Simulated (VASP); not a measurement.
# Sn in VASP: single point with PBE

Aim: the single point of Sn with PBE.

Program: VASP 6.6.1. These are calculated values, not measurements. Logs are shortened: lines on timing, memory, paths and dates and some standing lists are left out, and cuts for length are marked.

## Step 1: The cell of the first run

The cell holds a sublattice, 2 atoms: a = 5.359 Å, b = 5.359 Å, c = 5.668 Å, α = 61.79°, β = 61.79°, γ = 60.00°.

## Step 2: Single point, PBE

File INCAR:

```
SYSTEM = Sn
PREC = Accurate ; ENCUT = 400
EDIFF = 1E-6 ; ISMEAR = 0
SIGMA = 0.1 ; LREAL = .False.
LASPH = .True. ; NELM = 120
ALGO = Normal ; ISIF = 2
LWAVE = .False. ; LCHARG = .True.
GGA = PE ; LELF = .True.
LVHAR = .True. ; NBANDS = 21
GGA_COMPAT = .False.
```

File KPOINTS:

```
regular mesh
0
Gamma
  6 6 6
  0 0 0
```

File POSCAR:

```
Sn
1.0
   -2.6795961618      4.6411966961      0.0000000000
   -5.3591923236      0.0000000000      0.0000000000
   -2.6795961618      1.5470655654      4.7489407501
Sn
2
Direct
    0.8528525000      0.8528525000      0.4414425000
    0.1471475000      0.1471475000      0.5585575000
```

Potentials or basis: VASP PAW PBE potentials, release 64 (Sn_d).

Launch:

```console
cat potpaw_PBE.64/Sn_d/POTCAR > POTCAR
mpirun -np 1 vasp_std > vasp.out
```

OUTCAR:

```text
SYSTEM = Sn
   PREC = Accurate
   ENCUT = 400
   EDIFF = 1E-6
   ISMEAR = 0
   LREAL = .False.
   LASPH = .True.
   NELM = 120
   ISIF = 2
   GGA = PE

 ion  position               nearest neighbor table
   1  0.853  0.853  0.441-   2 3.14   2 3.14   2 3.14
   2  0.147  0.147  0.559-   1 3.14   1 3.14   1 3.14

  LATTYP: Found a trigonal (rhomboedric) cell.
 ALAT       =     5.6679878001
 COS(alpha) =     0.5529965488

  Lattice vectors:

 A1 = (  -0.0000000000,  -3.0941311307,   4.7489407501)
 A2 = (   2.6795961618,   1.5470655654,   4.7489407501)
 A3 = (  -2.6795961618,   1.5470655654,   4.7489407501)

Analysis of symmetry for initial positions (statically):
=====================================================================
 Subroutine PRICEL returns:
 Original cell was already a primitive cell.

 Routine SETGRP: Setting up the symmetry group for a
 trigonal (rhombohedral) supercell.

 Subroutine GETGRP returns: Found 12 space group operations
 (whereof 12 operations were pure point group operations)
 out of a pool of 12 trial point group operations.

The static configuration has the point symmetry D_3d.

Analysis of symmetry for dynamics (positions and initial velocities):
=====================================================================
 Subroutine PRICEL returns:
 Original cell was already a primitive cell.

 Routine SETGRP: Setting up the symmetry group for a
 trigonal (rhombohedral) supercell.

 Subroutine GETGRP returns: Found 12 space group operations
 (whereof 12 operations were pure point group operations)
 out of a pool of 12 trial point group operations.

The dynamic configuration has the point symmetry D_3d.

 Subroutine INISYM returns: Found 12 space group operations
 (whereof 12 operations are pure point group operations),
 and found     1 'primitive' translations

----------------------------------------------------------------------------------------

                                     Primitive cell

  volume of cell :     118.1207

  direct lattice vectors                    reciprocal lattice vectors
    -2.679596162  4.641196696  0.000000000     0.000000000  0.215461672 -0.070191091
    -5.359192324  0.000000000  0.000000000    -0.186595281 -0.107730836 -0.070191091
    -2.679596162  1.547065565  4.748940750     0.000000000  0.000000000  0.210573274

  length of vectors
     5.359192324  5.359192324  5.667987800     0.226606534  0.226606534  0.210573274

[... 77 lines left out ...]
   LASPH  =      T    aspherical Exc in radial PAW
   ENCUT  =  400.0 eV  29.40 Ry    5.42 a.u.   8.74  8.74  9.24*2*pi/ulx,y,z
   NELM   =    120;   NELMIN=  2; NELMDL= -5     # of ELM steps
   EDIFF  = 0.1E-05   stopping-criterion for ELM
   LREAL  =      F    real-space projection
   EDIFFG = 0.1E-04   stopping-criterion for IOM
   NSW    =      0    number of steps for IOM
   IBRION =     -1    ionic relax: 0-MD 1-quasi-New 2-CG
   NFREE  =      0    steps in history (QN), initial steepest desc. (CG)
   ISIF   =      2    stress and relaxation
   ISYM   =      2    0-nonsym 1-usesym 2-fastsym
   POTIM  = 0.5000    time-step for ionic-motion
   TEBEG  =    0.0;   TEEND  =   0.0 temperature during run
   PSTRESS=    0.0 pullay stress
   NELECT =      28.0000    total number of electrons
   NUPDOWN=      -1.0000    fix difference up-down
   EMIN   =  10.00;   EMAX   =-10.00  energy-range for DOS
   EFERMI =   0.00;   METHOD = LEGACY
   ISMEAR =     0;   SIGMA  =   0.10  broadening in eV -4-tet -1-fermi 0-gaus
   EFERMI_NEDOS =   21; number of points for ismear=-14 and -15
   IALGO  =     38    algorithm
   IMIX   =      4    mixing-type and parameters
     AMIX     =   0.40;   BMIX     =  1.00
     AMIX_MAG =   1.60;   BMIX_MAG =  1.00
  volume/ion in A,a.u.               =      59.06       398.56
  Fermi-wavevector in a.u.,A,eV,Ry     =   1.013177  1.914628 13.966767  1.026528
  Thomas-Fermi vector in A             =   2.146331
   LORBIT       =      0    0 simple, 1 ext, 2 COOP (PROOUT), +10 PAW based schemes
   GGA     = PE    functional components
   LHFCALC =     F    Hartree Fock is set to
   AEXX    =    0.0000 exact exchange contribution
   IVDW    =     0    specifies the selected vdW correction
   LEPSILON=     F    determine dielectric tensor
   LRPA    =     F    only Hartree local field effects (RPA)
 non-spin polarized calculation
 Gauss-broadening in eV      SIGMA  =   0.10
  energy-cutoff  :      400.00
  volume of cell :      118.12
 maximum number of plane-waves:      2164
   NGX = 17   NGY = 17   NGZ = 19

 number of electron      28.0000013 magnetization

 Free energy of the ion-electron system (eV)
  ---------------------------------------------------
  ext. energy  EPLUGINS =         0.00000000
  ---------------------------------------------------
  free energy    TOTEN  =        -6.41643014 eV

  energy without entropy =       -6.40990222  energy(sigma->0) =       -6.41316618

 E-fermi :   1.4506     XC(G=0):  -6.7084

 val. band max:        1.4098431423   @ k =  -0.1667  -0.1667   0.3333
 cond. band min:       1.4979908306   @ k =  -0.1667   0.1667  -0.0000
 fundamental gap:      0.0881476882
 Fermi energy:         1.4506229292

 k-point     1 :       0.0000    0.0000    0.0000
  band No.  band energies     occupation
      1     -20.0509      2.00000
      2     -20.0122      2.00000
      3     -20.0122      2.00000
      4     -20.0055      2.00000
      5     -20.0055      2.00000
      6     -19.9655      2.00000
[... 565 lines left out ...]
     20       8.9388      0.00000
     21       9.0574      0.00000

 [... further k-points ...]

------------------------ aborting loop because EDIFF is reached ----------------------------------------

  FORCE on cell =-STRESS in cart. coord.  units (eV):
  Direction    XX          YY          ZZ          XY          YZ          ZX
  --------------------------------------------------------------------------------------
  -------------------------------------------------------------------------------------
  Total       -3.5191552     -3.5191552     -1.9648401      0.0000000     -0.0000000     -0.0000000
  in kB      -47.7334626    -47.7334626    -26.6508909      0.0000000     -0.0000000     -0.0000000
  external PRESSURE =     -40.7059387 kB  Pullay stress =       0.0000000 kB

 VOLUME and BASIS-vectors are now :
 -----------------------------------------------------------------------------
  energy-cutoff  :      400.00
  volume of cell :      118.12
      direct lattice vectors                 reciprocal lattice vectors
    -2.679596162  4.641196696  0.000000000     0.000000000  0.215461672 -0.070191091
    -5.359192324  0.000000000  0.000000000    -0.186595281 -0.107730836 -0.070191091
    -2.679596162  1.547065565  4.748940750     0.000000000  0.000000000  0.210573274

 POSITION                                       TOTAL-FORCE (eV/Angst)
 -----------------------------------------------------------------------------------
     -8.03879      4.64120      2.09638        -0.000000     -0.000000     -0.416828
     -2.67960      1.54707      2.65256         0.000000      0.000000      0.416828
 -----------------------------------------------------------------------------------
    total drift:                               -0.000000      0.000000      0.000000

  FREE ENERGIE OF THE ION-ELECTRON SYSTEM (eV)
  ---------------------------------------------------
  free  energy   TOTEN  =        -6.4164301443 eV

  energy  without entropy=       -6.4099022240  energy(sigma->0) =       -6.41316618
```

OSZICAR:

```text
N       E                     dE             d eps       ncg     rms          rms(c)
DAV:   1     0.202065615966E+03    0.20207E+03   -0.12842E+04  1349   0.131E+03
DAV:   2     0.147658225164E+02   -0.18730E+03   -0.18349E+03  1364   0.345E+02
DAV:   3    -0.573226723710E+01   -0.20498E+02   -0.20389E+02  1604   0.126E+02
DAV:   4    -0.641646455321E+01   -0.68420E+00   -0.68215E+00  1484   0.260E+01
DAV:   5    -0.644117609424E+01   -0.24712E-01   -0.24711E-01  1833   0.470E+00    0.171E+00
DAV:   6    -0.642128627642E+01    0.19890E-01   -0.29301E-02  1642   0.183E+00    0.100E+00
DAV:   7    -0.641469875230E+01    0.65875E-02   -0.52235E-02  1660   0.211E+00    0.155E-01
DAV:   8    -0.641623115801E+01   -0.15324E-02   -0.11040E-02  1464   0.134E+00    0.635E-02
DAV:   9    -0.641629874329E+01   -0.67585E-04   -0.66324E-04  1797   0.299E-01    0.256E-02
DAV:  10    -0.641640781488E+01   -0.10907E-03   -0.17274E-04  1455   0.125E-01    0.844E-03
DAV:  11    -0.641642623004E+01   -0.18415E-04   -0.39350E-05  1605   0.615E-02    0.550E-03
DAV:  12    -0.641643000853E+01   -0.37785E-05   -0.67888E-06  1153   0.208E-02    0.133E-03
DAV:  13    -0.641643014429E+01   -0.13576E-06   -0.11863E-06  1299   0.109E-02
   1 F= -.64164301E+01 E0= -.64131662E+01  d E =-.652792E-02
```

stdout:

```text
POSCAR found type information on POSCAR Sn
 POSCAR found :  1 types and       2 ions
 scaLAPACK will be used
 LDA part: xc-table for (Slater+PW92), standard interpolation
 POSCAR, INCAR and KPOINTS ok, starting setup
 FFT: planning ... GRIDC
 FFT: planning ... GRID_SOFT
 FFT: planning ... GRID
 WAVECAR not read
 entering main loop
```

It took 42 s on 1 thread of AMD EPYC 7R43 (Zen 3), shared host; peak memory 0.19 GiB.

What came out:

- Free energy: -6.4164 eV
- Pressure: -4.1 GPa
- Largest force: 0.417 eV/Å
- Band gap on the k mesh: zero (band 14 reaches 1.56 eV, above the bottom of band 15 at 0.63 eV)

Forces in eV/Å, atoms in the order of the input:
```
Sn   0.000  0.000 -0.417
Sn   0.000  0.000  0.417
```

Caveat: spin-orbit coupling is left out, which moves the levels of the heavy elements.
